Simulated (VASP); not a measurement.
# GaC18 in VASP: notebook, part 2 of 2

VASP 6.6.1. The steps go on from the part before.

## Step 3: Single point, LDA, collinear spin, zero start

File INCAR:

```
SYSTEM = GaC18
PREC = Accurate
ENCUT = 520
EDIFF = 1E-7
ISMEAR = -1
SIGMA = 0.05
LREAL = Auto
LASPH = .TRUE.
NELM = 150
ALGO = Normal
ISIF = 2
LWAVE = .FALSE.
LCHARG = .TRUE.
ISPIN = 2
MAGMOM = 0 0 0 0 0 0 0 0 0 0 0 0 0 0 0 0 0 0 0
LORBIT = 11
LELF = .TRUE.
LVHAR = .TRUE.
NBANDS = 62
```

File KPOINTS:

```
Automatic mesh
0
G
  2 2 1
  0 0 0
```

File POSCAR:

```
GaC18
1.0
    7.3980000000      0.0000000000      0.0000000000
   -3.6990000000      6.4068560000      0.0000000000
    0.0000000000      0.0000000000     12.0000000000
C Ga
18 1
Direct
    0.0041378651      0.0018280417      0.0822010833
    0.2263749793      0.1130624756      0.0822895000
    0.0036736450      0.3339133890      0.0793144167
    0.2272978435      0.4463548112      0.0823775000
    0.0040378949      0.6696178282      0.0824349167
    0.2270023377      0.7807145970      0.0836911667
    0.3376285369      0.0024565871      0.0829885000
    0.5594603713      0.1128934379      0.0817845000
    0.3378449344      0.3348712692      0.0825707500
    0.5595115554      0.4464537677      0.0822192500
    0.3383919299      0.6693356305      0.0836860833
    0.5601398510      0.7799474500      0.0829950000
    0.6705676456      0.0017776270      0.0817845833
    0.8922300683      0.1115398879      0.0809090000
    0.6692322876      0.3345567623      0.0809500833
    0.8915964789      0.4460164237      0.0793952500
    0.6707452599      0.6686938180      0.0823102500
    0.8925601038      0.7801553523      0.0825986667
    1.0341978204      0.4750893418      0.2584987500
```

Potentials or basis: VASP PAW LDA potentials, release 64 (C, Ga_d).

Run with:

```bash
> cat potpaw_LDA.64/C/POTCAR potpaw_LDA.64/Ga_d/POTCAR > POTCAR
> mpirun -np 1 vasp_std > vasp.out
```

OUTCAR:

```text
SYSTEM = GaC18
   PREC = Accurate
   ENCUT = 520
   EDIFF = 1E-7
   ISMEAR = -1
   LREAL = Auto
   LASPH = .TRUE.
   NELM = 150
   ISIF = 2
   ISPIN = 2
   LORBIT = 11

 ion  position               nearest neighbor table
   1  0.004  0.002  0.082-  14 1.42  18 1.42   2 1.42
   2  0.226  0.113  0.082-   9 1.42   7 1.42   1 1.42
   3  0.004  0.334  0.079-  14 1.42   4 1.43  16 1.44  19 2.35
   4  0.227  0.446  0.082-   9 1.42  11 1.43   3 1.43
   5  0.004  0.670  0.082-  18 1.42   6 1.43  16 1.43
   6  0.227  0.781  0.084-   7 1.42  11 1.43   5 1.43
   7  0.338  0.002  0.083-   6 1.42   8 1.42   2 1.42
   8  0.559  0.113  0.082-  15 1.42   7 1.42  13 1.42
   9  0.338  0.335  0.083-  10 1.42   2 1.42   4 1.42
  10  0.560  0.446  0.082-  15 1.42   9 1.42  17 1.42
  11  0.338  0.669  0.084-  12 1.42   6 1.43   4 1.43
  12  0.560  0.780  0.083-  11 1.42  13 1.42  17 1.42
  13  0.671  0.002  0.082-  14 1.42  12 1.42   8 1.42
  14  0.892  0.112  0.081-   1 1.42  13 1.42   3 1.42
  15  0.669  0.335  0.081-  10 1.42   8 1.42  16 1.42
  16  0.892  0.446  0.079-  15 1.42   5 1.43   3 1.44  19 2.36
  17  0.671  0.669  0.082-  18 1.42  12 1.42  10 1.42
  18  0.893  0.780  0.083-   1 1.42  17 1.42   5 1.42
  19  0.034  0.475  0.258-   3 2.35  16 2.36

  LATTYP: Found a hexagonal cell.
 ALAT       =     7.3980000000
 C/A-ratio  =     1.6220600162

  Lattice vectors:

 A1 = (   7.3980000000,   0.0000000000,   0.0000000000)
 A2 = (  -3.6990000000,   6.4068560000,   0.0000000000)
 A3 = (   0.0000000000,   0.0000000000,  12.0000000000)

Analysis of symmetry for initial positions (statically):
=====================================================================
 Subroutine PRICEL returns:
 Original cell was already a primitive cell.

 Routine SETGRP: Setting up the symmetry group for a
 hexagonal supercell.

 Subroutine GETGRP returns: Found  1 space group operations
 (whereof  1 operations were pure point group operations)
 out of a pool of 24 trial point group operations.

The static configuration has the point symmetry C_1 .

Analysis of symmetry for dynamics (positions and initial velocities):
=====================================================================
 Subroutine PRICEL returns:
 Original cell was already a primitive cell.

 Routine SETGRP: Setting up the symmetry group for a
 hexagonal supercell.

 Subroutine GETGRP returns: Found  1 space group operations
 (whereof  1 operations were pure point group operations)
 out of a pool of 24 trial point group operations.

The dynamic configuration has the point symmetry C_1 .

Analysis of structural, dynamic, and magnetic symmetry:
=====================================================================
 Subroutine PRICEL returns:
 Original cell was already a primitive cell.

 Routine SETGRP: Setting up the symmetry group for a
 hexagonal supercell.

 Subroutine GETGRP returns: Found  1 space group operations
 (whereof  1 operations were pure point group operations)
 out of a pool of 24 trial point group operations.

The overall configuration has the point symmetry C_1 .

 Subroutine INISYM returns: Found  1 space group operations
 (whereof  1 operations are pure point group operations),
 and found     1 'primitive' translations

----------------------------------------------------------------------------------------

[... 119 lines left out ...]
   EFERMI =   0.00;   METHOD = LEGACY
   ISMEAR =    -1;   SIGMA  =   0.05  broadening in eV -4-tet -1-fermi 0-gaus
   EFERMI_NEDOS =   21; number of points for ismear=-14 and -15
   IALGO  =     38    algorithm
   IMIX   =      4    mixing-type and parameters
     AMIX     =   0.40;   BMIX     =  1.00
     AMIX_MAG =   1.60;   BMIX_MAG =  1.00
  volume/ion in A,a.u.               =      29.94       202.01
  Fermi-wavevector in a.u.,A,eV,Ry     =   0.868762  1.641723 10.268969  0.754748
  Thomas-Fermi vector in A             =   1.987487
   LORBIT       =     11    0 simple, 1 ext, 2 COOP (PROOUT), +10 PAW based schemes
   GGA     = CA    functional components
   LHFCALC =     F    Hartree Fock is set to
   AEXX    =    0.0000 exact exchange contribution
   IVDW    =     0    specifies the selected vdW correction
   LEPSILON=     F    determine dielectric tensor
   LRPA    =     F    only Hartree local field effects (RPA)
 spin polarized calculation
  energy-cutoff  :      520.00
  volume of cell :      568.78
 maximum number of plane-waves:     15363
 NGX is ok and might be reduce to    56

 number of electron      84.9999997 magnetization       0.0000000

 number of electron      84.9999997 magnetization      -0.0000000

 Free energy of the ion-electron system (eV)
  ---------------------------------------------------
  ext. energy  EPLUGINS =         0.00000000
  ---------------------------------------------------
  free energy    TOTEN  =      -183.34387169 eV

  energy without entropy =     -183.34385893  energy(sigma->0) =     -183.34386531

 E-fermi :  -0.8090     XC(G=0):  -4.2152

 val. band max:       -1.3788350074   @ k =   0.0000   0.0000   0.0000
 cond. band min:      -0.2364058012   @ k =   0.0000   0.5000   0.0000
 fundamental gap:      1.1424292062
 Fermi energy:        -0.8090154389

 spin component 1

 k-point     1 :       0.0000    0.0000    0.0000
  band No.  band energies     occupation
      1     -20.6990      1.00000
      2     -18.4185      1.00000
      3     -18.1797      1.00000
      4     -18.1460      1.00000
      5     -17.9813      1.00000
      6     -17.9667      1.00000
[... 217 lines left out ...]
     53       3.8394      0.00000
     54       3.9286      0.00000
 Fermi energy:        -0.8090154389

 spin component 2

 k-point     1 :       0.0000    0.0000    0.0000
  band No.  band energies     occupation
      1     -20.6990      1.00000
      2     -18.4185      1.00000
      3     -18.1797      1.00000
      4     -18.1460      1.00000
      5     -17.9813      1.00000
      6     -17.9667      1.00000
[... 217 lines left out ...]
     53       3.8394      0.00000
     54       3.9286      0.00000
 [bands above 54 left out]

------------------------ aborting loop because EDIFF is reached ----------------------------------------

  FORCE on cell =-STRESS in cart. coord.  units (eV):
  Direction    XX          YY          ZZ          XY          YZ          ZX
  --------------------------------------------------------------------------------------
  -------------------------------------------------------------------------------------
  Total       -5.5186656     -5.4684136     -0.1036685      0.0306665      0.4741187      0.2640681
  in kB      -15.5454796    -15.4039251     -0.2920228      0.0863841      1.3355408      0.7438509
  external PRESSURE =     -10.4138092 kB  Pullay stress =       0.0000000 kB

 VOLUME and BASIS-vectors are now :
 -----------------------------------------------------------------------------
  energy-cutoff  :      520.00
  volume of cell :      568.78
      direct lattice vectors                 reciprocal lattice vectors
     7.398000000  0.000000000  0.000000000     0.135171668  0.078041398  0.000000000
    -3.699000000  6.406856000  0.000000000     0.000000000  0.156082796  0.000000000
     0.000000000  0.000000000 12.000000000     0.000000000  0.000000000  0.083333333

 POSITION                                       TOTAL-FORCE (eV/Angst)
 -----------------------------------------------------------------------------------
      0.02385      0.01171      0.98641        -0.011585     -0.014969     -0.001562
      1.25650      0.72438      0.98747        -0.006061     -0.010580      0.001971
     -1.20797      2.13933      0.95177        -0.003937     -0.022698     -0.012384
      0.03048      2.85973      0.98853         0.002646     -0.010175      0.002642
     -2.44704      4.29015      0.98922        -0.009953     -0.012753     -0.000769
     -1.20850      5.00193      1.00429        -0.001767     -0.005174      0.001140
[... 11 lines left out ...]
      3.71736      4.99834      0.99118        -0.013645     -0.009601     -0.001278
     -1.50436      3.04383      3.10199         0.124975      0.222233      0.016541
 -----------------------------------------------------------------------------------
    total drift:                                0.009250      0.014804      0.026439

  FREE ENERGIE OF THE ION-ELECTRON SYSTEM (eV)
  ---------------------------------------------------
  free  energy   TOTEN  =      -183.3438716888 eV

  energy  without entropy=     -183.3438589259  energy(sigma->0) =     -183.34386531

 total charge

# of ion       s       p       d       tot
------------------------------------------
    1        0.852   1.801   0.000   2.653
    2        0.852   1.796   0.000   2.648
    3        0.851   1.794   0.000   2.645
    4        0.851   1.790   0.000   2.641
    5        0.851   1.790   0.000   2.641
    6        0.851   1.793   0.000   2.644
[... 11 lines left out ...]
   18        0.851   1.804   0.000   2.655
   19        1.223   0.274   9.953  11.450
--------------------------------------------------
tot         16.550  32.639   9.953  59.142

 magnetization (x)

# of ion       s       p       d       tot
------------------------------------------
    1        0.000   0.000   0.000   0.000
    2       -0.000  -0.000   0.000  -0.000
    3       -0.000  -0.000   0.000  -0.000
    4       -0.000  -0.000   0.000  -0.000
    5       -0.000   0.000   0.000   0.000
    6       -0.000  -0.000   0.000  -0.000
[... 11 lines left out ...]
   18       -0.000  -0.000   0.000  -0.000
   19        0.000   0.000  -0.000   0.000
--------------------------------------------------
tot         -0.000   0.000  -0.000   0.000
```

It took 8.1 min on 1 thread of Intel Xeon Platinum 8488C (Sapphire Rapids), shared host; peak memory 0.59 GiB.

Results:

- Free energy: -183.3439 eV
- Largest force: 0.255 eV/Å
- Net moment: 0.00 μB per cell
- Valence electrons inside the program's atomic spheres: C 2.65, 2.64 (each value once); Ga 11.45

Forces on the atoms (eV/Å):
```
C   -0.012 -0.015 -0.002
C   -0.006 -0.011  0.002
C   -0.004 -0.023 -0.012
C    0.003 -0.010  0.003
C   -0.010 -0.013 -0.001
C   -0.002 -0.005  0.001
C   -0.005 -0.014  0.003
C   -0.003 -0.014  0.000
C   -0.005 -0.007 -0.001
C   -0.010 -0.009  0.001
C   -0.003 -0.010  0.002
C   -0.003 -0.014  0.004
C   -0.007 -0.019 -0.003
C   -0.010 -0.017 -0.002
C   -0.006 -0.012 -0.004
C   -0.013 -0.016 -0.006
C   -0.016 -0.005 -0.001
C   -0.014 -0.010 -0.001
Ga   0.125  0.222  0.017
```

Caveat: the k points lie up to 0.49 Å⁻¹ apart; there is no dipole correction, which matters where the two faces differ; no moment was typed at the start, so none could form.

## Step 4: Single point, LDA, collinear spin, zero start

File INCAR:

```
PREC = Accurate
ENCUT = 520
EDIFF = 1E-6
ISMEAR = -1
SIGMA = 0.05
LREAL = Auto
LASPH = T
NELM = 150
ALGO = Normal
ISIF = 2
LWAVE = F
LCHARG = F
ISPIN = 2
MAGMOM = 0 0 0 0 0 0 0 0 0 0 0 0 0 0 0 0 0 0 0
LORBIT = 11
NBANDS = 62
```

File KPOINTS:

```
Automatic mesh
0
Gamma
  2 2 1
```

File POSCAR:

```
GaC18
1.0
    7.3980000000      0.0000000000      0.0000000000
   -3.6990000000      6.4068560000      0.0000000000
    0.0000000000      0.0000000000     12.0000000000
C Ga
18 1
Direct
    0.0040691748      0.0018498933      0.0821448333
    0.2262905077      0.1129930187      0.0822929167
    0.0034076676      0.3337555893      0.0804368333
    0.2271061237      0.4459202767      0.0821809167
    0.0036212177      0.6694068042      0.0822440000
    0.2269463048      0.7808436775      0.0833495833
    0.3377381200      0.0026406087      0.0829274167
    0.5595133844      0.1129210646      0.0820037500
    0.3378620961      0.3347309507      0.0823992500
    0.5595509159      0.4463683904      0.0821543333
    0.3385421663      0.6692608668      0.0833305000
    0.5603452990      0.7800390706      0.0829218333
    0.6706185505      0.0018121213      0.0820007500
    0.8922713538      0.1116830158      0.0813785833
    0.6693916987      0.3345765848      0.0814088333
    0.8914565115      0.4457289191      0.0804876667
    0.6706942361      0.6685909594      0.0823052500
    0.8924379658      0.7801551962      0.0824321667
    1.0764352595      0.5176685725      0.2565997500
```

Run with:

```bash
> cat potpaw_LDA.64/C/POTCAR potpaw_LDA.64/Ga_d/POTCAR > POTCAR
> mpirun -np 1 vasp_std > vasp.out
```

It took 7 min on 1 thread of Intel Xeon Platinum 8488C (Sapphire Rapids), shared host; peak memory 0.58 GiB.

The run converged. Its results:

```
Free energy                                           : -183.4156 eV
Largest force                                         : 0.178 eV/Å
Net moment                                            : 0.00 μB per cell
Valence electrons inside the program's atomic spheres : C 2.65, 2.64, 2.66 (each value once); Ga 11.45
```

Forces in eV/Å, atoms in the order of the input:
```
C   -0.009 -0.010  0.002
C   -0.006 -0.008 -0.002
C   -0.003 -0.017 -0.002
C    0.004 -0.003 -0.003
C   -0.009 -0.006 -0.008
C    0.002 -0.002 -0.008
C    0.000 -0.009 -0.001
C    0.000 -0.013  0.003
C   -0.003 -0.003 -0.001
C   -0.007 -0.005  0.001
C   -0.001 -0.007 -0.008
C   -0.003 -0.010  0.001
C   -0.007 -0.018  0.000
C   -0.005 -0.014  0.003
C   -0.003 -0.007  0.001
C   -0.012 -0.014  0.005
C   -0.014 -0.003 -0.004
C   -0.010 -0.005  0.000
Ga   0.085  0.155  0.020
```

Levels at points of the mesh, in eV from the Fermi level:
Spin up:
| k point | band 38 | band 39 | band 40 | band 41 | band 42 | band 43 | band 44 | band 45 | band 46 | band 47 |
| --- | --- | --- | --- | --- | --- | --- | --- | --- | --- | --- |
| (0.00, 0.00, 0.00) | -3.84 | -3.60 | -3.60 | -0.90 | -0.89 | -0.68 | -0.68 | 1.63 | 1.73 | 2.38 |
| (0.50, 0.00, 0.00) | -3.73 | -3.53 | -3.28 | -3.11 | -2.97 | 0.69 | 1.16 | 1.31 | 1.46 | 1.75 |
| (0.00, 0.50, 0.00) | -3.73 | -3.53 | -3.28 | -3.11 | -2.97 | 0.68 | 1.17 | 1.31 | 1.46 | 1.75 |
| (0.50, 0.50, 0.00) | -3.75 | -3.51 | -3.29 | -3.11 | -2.97 | 0.75 | 1.11 | 1.20 | 1.55 | 1.75 |
Spin down:
| k point | band 38 | band 39 | band 40 | band 41 | band 42 | band 43 | band 44 | band 45 | band 46 | band 47 |
| --- | --- | --- | --- | --- | --- | --- | --- | --- | --- | --- |
| (0.00, 0.00, 0.00) | -3.84 | -3.60 | -3.60 | -0.90 | -0.89 | -0.68 | -0.68 | 1.63 | 1.73 | 2.38 |
| (0.50, 0.00, 0.00) | -3.73 | -3.53 | -3.28 | -3.11 | -2.97 | 0.69 | 1.16 | 1.31 | 1.46 | 1.75 |
| (0.00, 0.50, 0.00) | -3.73 | -3.53 | -3.28 | -3.11 | -2.97 | 0.68 | 1.17 | 1.31 | 1.46 | 1.75 |
| (0.50, 0.50, 0.00) | -3.75 | -3.51 | -3.29 | -3.11 | -2.97 | 0.75 | 1.11 | 1.20 | 1.55 | 1.75 |

Caveat: the k points lie up to 0.49 Å⁻¹ apart; there is no dipole correction, which matters where the two faces differ; no moment was typed at the start, so none could form.

## Step 5: Overview

| cell | gap on the mesh (eV) | moment (μB) | largest force (eV/Å) |
| --- | --- | --- | --- |
| as given, atomic positions A | none | 0.00 | 0.18 |
| as given, atomic positions B | none | 0.00 | 0.26 |
| as given, atomic positions C | none | 0.00 | 0.18 |

Alike in all rows: task single point; level LDA; potentials or basis VASP PAW LDA potentials, release 64 (C, Ga_d); spin collinear, zero start; k mesh 2 × 2 × 1; cutoff (eV) 520; smearing fermi-dirac 0.05 eV.

Caveats: all runs use coarse meshes; there is no dipole correction, which matters where the two faces differ; no moment was typed at the start, so none could form.

Total energies depend on the potentials used, so only differences within one code and one set of settings carry meaning.

The gap in the log of VASP goes by the Fermi energy; the results here count the filled bands.